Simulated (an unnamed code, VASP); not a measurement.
**CdPd: VASP beside the unnamed code**

INCAR

```
SYSTEM = CdPd
ALGO = Normal
EDIFF = 1E-6
ENCUT = 500
GGA_COMPAT = .FALSE.
ISIF = 2
ISMEAR = 0
LASPH = .TRUE.
LCHARG = .FALSE.
LREAL = .FALSE.
LWAVE = .FALSE.
NBANDS = 18
NELM = 120
PREC = Accurate
SIGMA = 0.15
```

The input KPOINTS:

```
k-points
0
G
  16 16 14
  0 0 0
```

The input POSCAR:

```
CdPd
1.0
    3.0276000000      0.0000000000      0.0000000000
    0.0000000000      3.0276000000      0.0000000000
    0.0000000000      0.0000000000      3.6310000000
Cd Pd
1 1
Direct
    0.0000000000      0.0000000000      0.0000000000
    0.5000000000      0.5000000000      0.5000000000
```

Input for the unnamed code:

```yaml
crystal:
  lattice:
    - [3.0276, 0.0, 0.0]
    - [0.0, 3.0276, 0.0]
    - [0.0, 0.0, 3.631]
  atoms:
    - { symbol: Cd, position: [0.0, 0.0, 0.0] }
    - { symbol: Pd, position: [0.5, 0.5, 0.5] }
basis:
  ecutwfc: 420
kpoints:
  mp_grid: { grid: [16, 16, 14] }
hamiltonian:
  xc: lda
scf:
  occupations: { method: gaussian, width: 0.15 }
output:
  forces: true
  stress: true
  eigenvalues: true
```

Alike in both runs: task single point; functional LDA; k mesh 16 × 16 × 14; occupations gaussian, width 0.15 eV; no spin polarisation.

|  | VASP | unnamed code |
| --- | --- | --- |
| version | VASP 6.6.1 | unnamed code |
| potentials or method | VASP PAW LDA potentials, release 64 (Cd, Pd) | scalar-relativistic, plane waves, PAW |
| plane-wave cutoff (eV) | 500 | 420 |
| valence electrons in the cell | 22 | 38 |

```csv
,VASP,unnamed code,unnamed code less VASP
gap on the k mesh at the Fermi level (eV),none,none,-
pressure (GPa),-4.9,-6.2,-1.27
"traceless stress, the component that is largest in VASP (GPa)",0.61,0.53,-0.078
```

LDA's correlation is that of Perdew and Zunger in VASP and of Perdew and Wang (1992) in the unnamed code. A gap of «none» marks a metal or a gap that the smearing closes. VASP's potentials hold 22 valence electrons a cell and the unnamed code's 38, so a difference there can come from the potentials and not from the codes.
